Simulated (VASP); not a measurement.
# LiPaTe2 (R-3m) in VASP: single point with PBEsol

Aim: the single point of LiPaTe2 with PBEsol.

Everything below comes from runs of VASP 6.6.1. Logs are shortened: lines on timing, memory, paths and dates and some standing lists are left out, and cuts for length are marked.

## (1) The cell of the first run

The structure is trigonal, space group R-3m (No. 166). Conventional cell: a = 4.107 Å, b = 4.107 Å, c = 22.067 Å, α = 90.00°, β = 90.00°, γ = 120.00°. Li (site symmetry -3m) has 6 Te at 2.93 Å within 3.9 Å. Within 4.2 Å of Pa (site symmetry -3m) lie 6 Te at 3.08 Å and 6 Pa at 4.11 Å. Te (site symmetry 3m) has 3 Li at 2.93 Å and 3 Pa at 3.08 Å within 3.9 Å.

## (2) Single point, PBEsol, collinear spin (26.86 Å³/atom)

The input, INCAR:

```
ALGO     = Normal         # electronic algorithm
EDIFF    = 1E-6           # SCF threshold, eV
ENCUT    = 520            # plane-wave cutoff, eV
GGA      = PS             # functional
ISIF     = 2              # what is computed and relaxed
ISMEAR   = 0              # smearing method
ISPIN    = 2              # spin polarisation
LASPH    = True           # aspherical terms in the spheres
LCHARG   = True           # write CHGCAR
LELF     = True           # ELF
LMAXMIX  = 6              # l up to which the mixer works
LORBIT   = 11             # projections on sites
LREAL    = False          # projectors in reciprocal space
LVHAR    = True         
LWAVE    = False          # write WAVECAR
MAGMOM   = 0 1.29 0 0     # initial moments
NBANDS   = 26             # bands
NELM     = 150            # most SCF steps
PREC     = Accurate       # precision mode
SIGMA    = 0.05           # smearing width, eV
```

The input, KPOINTS:

```
k-points
0
Gamma
  6 6 6
```

The input, POSCAR:

```
LiPaTe2
1.0
    2.0534700584      1.1855714910      7.3556608204
   -2.0534700584      1.1855714910      7.3556608204
    0.0000000000     -2.3711429820      7.3556608204
Li Pa Te
1 1 2
Direct
    0.5000000000      0.5000000000      0.5000000000
    0.0000000000      0.0000000000      0.0000000000
    0.2443736714      0.2443736714      0.2443736714
    0.7556263286      0.7556263286      0.7556263286
```

Potentials or basis: VASP PAW PBE potentials, release 64 (Li_sv, Pa, Te).

Started as:

```bash
$ cat potpaw_PBE.64/Li_sv/POTCAR potpaw_PBE.64/Pa/POTCAR potpaw_PBE.64/Te/POTCAR > POTCAR
$ mpirun -np 1 vasp_std > vasp.out
```

OUTCAR:

```text
EDIFF = 1E-6
   ENCUT = 520
   GGA = PS
   ISIF = 2
   ISMEAR = 0
   ISPIN = 2
   LASPH = True
   LORBIT = 11
   LREAL = False
   NELM = 150
   PREC = Accurate

 ion  position               nearest neighbor table
   1  0.500  0.500  0.500-   3 2.93   3 2.93   4 2.93   4 2.93   3 2.93   4 2.93
   2  0.000  0.000  0.000-   4 3.08   4 3.08   3 3.08   3 3.08   4 3.08   3 3.08
   3  0.244  0.244  0.244-   1 2.93   1 2.93   1 2.93   2 3.08   2 3.08   2 3.08
   4  0.756  0.756  0.756-   1 2.93   1 2.93   1 2.93   2 3.08   2 3.08   2 3.08

  LATTYP: Found a trigonal (rhomboedric) cell.
 ALAT       =     7.7283934389
 COS(alpha) =     0.8588020800

  Lattice vectors:

 A1 = (   2.0534700584,   1.1855714910,   7.3556608204)
 A2 = (  -2.0534700584,   1.1855714910,   7.3556608204)
 A3 = (   0.0000000000,  -2.3711429820,   7.3556608204)

Analysis of symmetry for initial positions (statically):
=====================================================================
 Subroutine PRICEL returns:
 Original cell was already a primitive cell.

 Routine SETGRP: Setting up the symmetry group for a
 trigonal (rhombohedral) supercell.

 Subroutine GETGRP returns: Found 12 space group operations
 (whereof 12 operations were pure point group operations)
 out of a pool of 12 trial point group operations.

The static configuration has the point symmetry D_3d.

Analysis of symmetry for dynamics (positions and initial velocities):
=====================================================================
 Subroutine PRICEL returns:
 Original cell was already a primitive cell.

 Routine SETGRP: Setting up the symmetry group for a
 trigonal (rhombohedral) supercell.

 Subroutine GETGRP returns: Found 12 space group operations
 (whereof 12 operations were pure point group operations)
 out of a pool of 12 trial point group operations.

The dynamic configuration has the point symmetry D_3d.

Analysis of structural, dynamic, and magnetic symmetry:
=====================================================================
 Subroutine PRICEL returns:
 Original cell was already a primitive cell.

 Routine SETGRP: Setting up the symmetry group for a
 trigonal (rhombohedral) supercell.

 Subroutine GETGRP returns: Found 12 space group operations
 (whereof 12 operations were pure point group operations)
 out of a pool of 12 trial point group operations.

The overall configuration has the point symmetry D_3d.

 Subroutine INISYM returns: Found 12 space group operations
 (whereof 12 operations are pure point group operations),
 and found     1 'primitive' translations

----------------------------------------------------------------------------------------

                                     Primitive cell

  volume of cell :     107.4457

  direct lattice vectors                    reciprocal lattice vectors
     2.053470058  1.185571491  7.355660820     0.243490280  0.140579179  0.045316572
    -2.053470058  1.185571491  7.355660820    -0.243490280  0.140579179  0.045316572
     0.000000000 -2.371142982  7.355660820     0.000000000 -0.281158358  0.045316572

  length of vectors
     7.728393439  7.728393439  7.728393439     0.284786962  0.284786962  0.284786962

  position of ions in fractional coordinates (direct lattice)
     0.500000000  0.500000000  0.500000000
     0.000000000  0.000000000  0.000000000
     0.244373671  0.244373671  0.244373671
     0.755626329  0.755626329  0.755626329

  ion indices of the primitive-cell ions
   primitive index   ion index
                 1           1
                 2           2
                 3           3
                 4           4

----------------------------------------------------------------------------------------

 KPOINTS: k-points

Automatic generation of k-mesh.
 Grid dimensions read from file:
 generate k-points for:    6    6    6

 Generating k-lattice:

  Cartesian coordinates                     Fractional coordinates (reciprocal lattice)
     0.040581713  0.023429863  0.007552762     0.166666667  0.000000000  0.000000000
    -0.040581713  0.023429863  0.007552762     0.000000000  0.166666667  0.000000000
     0.000000000 -0.046859726  0.007552762     0.000000000  0.000000000  0.166666667

  Length of vectors
     0.047464494  0.047464494  0.047464494

  Shift w.r.t. Gamma in fractional coordinates (k-lattice)
     0.000000000  0.000000000  0.000000000

 Subroutine IBZKPT returns following result:
 ===========================================

 Found     32 irreducible k-points:

 Following reciprocal coordinates:
            Coordinates               Weight
  0.000000  0.000000  0.000000      1.000000
  0.166667 -0.000000  0.000000      6.000000
  0.333333 -0.000000  0.000000      6.000000
  0.500000 -0.000000  0.000000      3.000000
  0.166667  0.166667  0.000000      6.000000
  0.333333  0.166667  0.000000     12.000000
[... 16 lines left out ...]
  0.500000  0.500000  0.166667      6.000000
 -0.333333  0.500000  0.166667     12.000000
 [... further k-points ...]
   k-points           NKPTS =     32   k-points in BZ     NKDIM =     32   number of bands    NBANDS=     26
   number of dos      NEDOS =    301   number of ions     NIONS =      4
   total plane-waves  NPLWV = 216000
   dimension x,y,z NGX =    60 NGY =   60 NGZ =   60
   dimension x,y,z NGXF=   120 NGYF=  120 NGZF=  120
   ions per type =               1   1   2
   NGX,Y,Z   is equivalent  to a cutoff of  12.91, 12.91, 12.91 a.u.
   NGXF,Y,Z  is equivalent  to a cutoff of  25.81, 25.81, 25.81 a.u.
 SYSTEM =  unknown system
   PREC   = accura    normal or accurate (medium, high low for compatibility)
   ISTART =      0    job   : 0-new  1-cont  2-samecut
   ICHARG =      2    charge: 1-file 2-atom 10-const
   ISPIN  =      2    spin polarized calculation?
   LNONCOLLINEAR =      F non collinear calculations
   LSORBIT =      F    spin-orbit coupling
   LASPH  =      T    aspherical Exc in radial PAW
   ENCUT  =  520.0 eV  38.22 Ry    6.18 a.u.  14.37 14.37 14.37*2*pi/ulx,y,z
   NELM   =    150;   NELMIN=  2; NELMDL= -5     # of ELM steps
   EDIFF  = 0.1E-05   stopping-criterion for ELM
   LREAL  =      F    real-space projection
   EDIFFG = 0.1E-04   stopping-criterion for IOM
   NSW    =      0    number of steps for IOM
   IBRION =     -1    ionic relax: 0-MD 1-quasi-New 2-CG
   NFREE  =      0    steps in history (QN), initial steepest desc. (CG)
   ISIF   =      2    stress and relaxation
   ISYM   =      2    0-nonsym 1-usesym 2-fastsym
   POTIM  = 0.5000    time-step for ionic-motion
   TEBEG  =    0.0;   TEEND  =   0.0 temperature during run
   PSTRESS=    0.0 pullay stress
   NELECT =      28.0000    total number of electrons
   NUPDOWN=      -1.0000    fix difference up-down
   EMIN   =  10.00;   EMAX   =-10.00  energy-range for DOS
[... 5 lines left out ...]
     AMIX     =   0.40;   BMIX     =  1.00
     AMIX_MAG =   1.60;   BMIX_MAG =  1.00
  volume/ion in A,a.u.               =      26.86       181.27
  Fermi-wavevector in a.u.,A,eV,Ry     =   1.045678  1.976044 14.877178  1.093442
  Thomas-Fermi vector in A             =   2.180483
   LORBIT       =     11    0 simple, 1 ext, 2 COOP (PROOUT), +10 PAW based schemes
   GGA     = PS    functional components
   LHFCALC =     F    Hartree Fock is set to
   AEXX    =    0.0000 exact exchange contribution
   IVDW    =     0    specifies the selected vdW correction
   LEPSILON=     F    determine dielectric tensor
   LRPA    =     F    only Hartree local field effects (RPA)
 spin polarized calculation
 Gauss-broadening in eV      SIGMA  =   0.05
  energy-cutoff  :      520.00
  volume of cell :      107.45
 maximum number of plane-waves:      2917
 NGX is ok and might be reduce to    60
   NGX = 29   NGY = 29   NGZ = 29

 number of electron      27.9999999 magnetization       1.3813985

 Free energy of the ion-electron system (eV)
  ---------------------------------------------------
  ext. energy  EPLUGINS =         0.00000000
  ---------------------------------------------------
  free energy    TOTEN  =       -22.44054564 eV

  energy without entropy =      -22.43447830  energy(sigma->0) =      -22.43751197

 E-fermi :   7.3412     XC(G=0):  -9.7844

 val. band max:        7.3356590407   @ k =  -0.3333   0.1667   0.1667
 cond. band min:       7.3451254017   @ k =   0.5000  -0.0000   0.0000
 fundamental gap:      0.0094663610
 Fermi energy:         7.3411892950

 spin component 1

 k-point     1 :       0.0000    0.0000    0.0000
  band No.  band energies     occupation
      1     -39.1356      1.00000
      2     -35.3892      1.00000
      3     -12.0922      1.00000
      4     -11.6316      1.00000
      5     -11.6316      1.00000
      6      -4.9362      1.00000
[... 18 lines left out ...]
     25      10.7283      0.00000
     26      10.7285      0.00000

 k-point     2 :       0.1667   -0.0000    0.0000
  band No.  band energies     occupation
      1     -39.1355      1.00000
      2     -35.3841      1.00000
      3     -12.0439      1.00000
      4     -11.7939      1.00000
      5     -11.6633      1.00000
      6      -4.6510      1.00000
[... 18 lines left out ...]
     25      10.5389      0.00000
[... 608 lines left out ...]
     25      11.4904      0.00000
     26      11.6761      0.00000

 k-point    24 :      -0.3333    0.5000    0.1667
  band No.  band energies     occupation
      1     -39.1352      1.00000
      2     -35.3689      1.00000
      3     -12.1579      1.00000
      4     -11.8936      1.00000
      5     -11.8391      1.00000
      6      -3.9063      1.00000
[... 18 lines left out ...]
     25      11.2788      0.00000
     26      11.5322      0.00000

 [... further k-points ...]

 spin component 2

 k-point     1 :       0.0000    0.0000    0.0000
  band No.  band energies     occupation
      1     -39.1375      1.00000
      2     -34.8226      1.00000
      3     -11.6026      1.00000
      4     -11.1511      1.00000
      5     -11.1511      1.00000
      6      -4.9026      1.00000
[... 18 lines left out ...]
     25      10.9229      0.00000
     26      10.9231      0.00000

 k-point     2 :       0.1667   -0.0000    0.0000
  band No.  band energies     occupation
      1     -39.1374      1.00000
      2     -34.8175      1.00000
      3     -11.5503      1.00000
      4     -11.3171      1.00000
      5     -11.1830      1.00000
      6      -4.6201      1.00000
[... 18 lines left out ...]
     25      10.7326      0.00000
[... 608 lines left out ...]
     25      11.6536      0.00000
     26      11.8861      0.00000

 k-point    24 :      -0.3333    0.5000    0.1667
  band No.  band energies     occupation
      1     -39.1371      1.00000
      2     -34.8020      1.00000
      3     -11.6876      1.00000
      4     -11.3908      1.00000
      5     -11.3564      1.00000
      6      -3.8923      1.00000
[... 18 lines left out ...]
     25      11.7056      0.00000
     26      11.7643      0.00000

 [... further k-points ...]

------------------------ aborting loop because EDIFF is reached ----------------------------------------

  FORCE on cell =-STRESS in cart. coord.  units (eV):
  Direction    XX          YY          ZZ          XY          YZ          ZX
  --------------------------------------------------------------------------------------
  -------------------------------------------------------------------------------------
  Total       -0.4785960     -0.4785960     -0.3414356      0.0000000     -0.0000000      0.0000000
  in kB       -7.1365866     -7.1365866     -5.0913194      0.0000000     -0.0000000      0.0000000
  external PRESSURE =      -6.4548309 kB  Pullay stress =       0.0000000 kB

 VOLUME and BASIS-vectors are now :
 -----------------------------------------------------------------------------
  energy-cutoff  :      520.00
  volume of cell :      107.45
      direct lattice vectors                 reciprocal lattice vectors
     2.053470058  1.185571491  7.355660820     0.243490280  0.140579179  0.045316572
    -2.053470058  1.185571491  7.355660820    -0.243490280  0.140579179  0.045316572
     0.000000000 -2.371142982  7.355660820     0.000000000 -0.281158358  0.045316572

 POSITION                                       TOTAL-FORCE (eV/Angst)
 -----------------------------------------------------------------------------------
      0.00000      0.00000     11.03349         0.000000     -0.000000      0.000000
      0.00000      0.00000      0.00000        -0.000000     -0.000000      0.000000
      0.00000      0.00000      5.39259         0.000000     -0.000000      0.021090
      0.00000      0.00000     16.67439         0.000000      0.000000     -0.021090
 -----------------------------------------------------------------------------------
    total drift:                                0.000000      0.000000      0.000000

  FREE ENERGIE OF THE ION-ELECTRON SYSTEM (eV)
  ---------------------------------------------------
  free  energy   TOTEN  =       -22.4405456422 eV

  energy  without entropy=      -22.4344782954  energy(sigma->0) =      -22.43751197

 total charge

# of ion       s       p       d       f       tot
--------------------------------------------------
    1        2.008   0.043   0.000   0.000   2.051
    2        2.139   5.881   1.133   1.376  10.528
    3        1.353   2.105   0.032   0.000   3.490
    4        1.353   2.105   0.032   0.000   3.490
--------------------------------------------------
tot          6.852  10.134   1.197   1.376  19.560

 magnetization (x)

# of ion       s       p       d       f       tot
--------------------------------------------------
    1       -0.000  -0.001   0.000   0.000  -0.001
    2        0.013   0.018   0.180   0.887   1.098
    3       -0.002  -0.023   0.007   0.000  -0.018
    4       -0.002  -0.023   0.007   0.000  -0.018
--------------------------------------------------
tot          0.009  -0.029   0.194   0.887   1.060
```

Wall time 11 min (1 thread of Intel Xeon Platinum 8488C (Sapphire Rapids), shared host); peak memory 0.74 GiB.

What came out:

| Property | Result |
| --- | --- |
| Free energy | -22.4405 eV |
| Largest force | 0.021 eV/Å |
| Net moment | 1.38 μB per cell |
| Site moments | Li -0.00; Pa +1.10; Te -0.02 μB |
| Valence electrons inside the program's atomic spheres | Li 2.05; Pa 10.53; Te 3.49 |

Forces in eV/Å, atoms in the order of the input:
```
Li   0.000  0.000  0.000
Pa   0.000  0.000  0.000
Te   0.000  0.000  0.021
Te   0.000  0.000 -0.021
```

Caveat: the cutoff is under 1.25 times the usual one of these potentials, so pressure, stress and relaxed cells hold a basis-set (Pulay) error; the PAW data sets were made with another functional, which shifts forces and pressure a little; spin-orbit coupling is left out, which moves the levels of the heavy elements.
